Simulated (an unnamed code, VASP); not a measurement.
# Two plane-wave programs on Te2Mo

INCAR

```
PREC = Accurate
ENCUT = 400
EDIFF = 1E-6
ISMEAR = 0
SIGMA = 0.04
LREAL = F
LASPH = T
NELM = 200
ALGO = Normal
ISIF = 2
LWAVE = F
LCHARG = F
LNONCOLLINEAR = T
MAGMOM = 0 0 0 0 0 0 0 0 0
LORBIT = 11
LSORBIT = T
GGA_COMPAT = F
LORBMOM = T
LMAXMIX = 4
LDIPOL = T
IDIPOL = 3
DIPOL = 0.5 0.5 0.369
GGA = PS
NBANDS = 39
NELMDL = -8
```

The input KPOINTS:

```
regular mesh
0
Gamma
  12 12 1
```

File POSCAR:

```
Te2Mo
1.0
    3.4469948098      0.0000000000      0.0000000000
   -1.7234974049      2.9851850720      0.0000000000
    0.0000000000      0.0000000000     25.4600000000
Te Mo
2 1
Direct
    0.6666666667      0.3333333333      0.2975141563
    0.6666666667      0.3333333333      0.4398887272
    0.3333333333      0.6666666667      0.3686541795
```

Input for the unnamed code:

```yaml
crystal:
  lattice:
    - [3.4469948098, 0.0, 0.0]
    - [-1.7234974049, 2.985185072, 0.0]
    - [0.0, 0.0, 25.46]
  atoms:
    - { symbol: Te, position: [0.6666666667, 0.3333333333, 0.2975141563] }
    - { symbol: Mo, position: [0.3333333333, 0.6666666667, 0.3686541795] }
    - { symbol: Te, position: [0.6666666667, 0.3333333333, 0.4398887272] }
basis:
  ecutwfc: 420
kpoints:
  mp_grid: { grid: [12, 12, 1] }
hamiltonian:
  xc: pbesol
  pseudopotentials: { kind: paw_fr, paw: { folder: soft_1 } }
scf:
  occupations: { method: gaussian, width: 0.04 }
  n_extra_bands: 14
  max_iter: 160
output:
  forces: true
  eigenvalues: true
  write_density: true
  write_potential: true
  elf: true
  volumetric_format: npy
magnetization:
  noncollinear: true
  spin_orbit: true
efield:
  axis: 3
  dipole_correction: true
```

Alike in both runs: task single point; functional PBEsol; k mesh 12 × 12 × 1; occupations gaussian, width 0.04 eV; non-collinear spin, spin-orbit coupling.

```csv
,VASP,unnamed code
version,VASP 6.6.1,unnamed code
potentials or method,"VASP PAW PBE potentials, release 64 (Te, Mo_sv), cutoff 400 eV","plane waves, PAW"
valence electrons in the cell,26,46
```

|  | VASP | unnamed code | unnamed code less VASP |
| --- | --- | --- | --- |
| rms of the force components (eV/Å) | 0.080 | 0.063 | -0.0173 |
| net moment per atom (μB) | 0.00 | 0.00 | 0.000 |

VASP's potentials were made for PBE, not for PBEsol, and the unnamed code warns of the same on its side. VASP's potentials hold 26 valence electrons a cell and the unnamed code's 46, so a difference there can come from the potentials and not from the codes. The unnamed code's warnings: xc potential rough in thin density.

Time and hardware:

|  | unnamed code | VASP |
| --- | --- | --- |
| wall time | 52 s | not given |
| run on | 2 threads | 1 core |
| processor | Intel Xeon Platinum 8259CL (Skylake/Cascade Lake) | Intel Xeon 6975P-C (Granite Rapids) |
| launch command | `dft run input.yaml --threads 2 --pin off --max-ram 5120MiB --backend cpu --events-out ev --progress --plain --runs-dir out` | `mpirun -np 1 vasp_ncl > vasp.out` |

Each run was timed once on a host shared with other jobs, which can slow it. A time includes anything else that the run computed. The unnamed code was a development build.
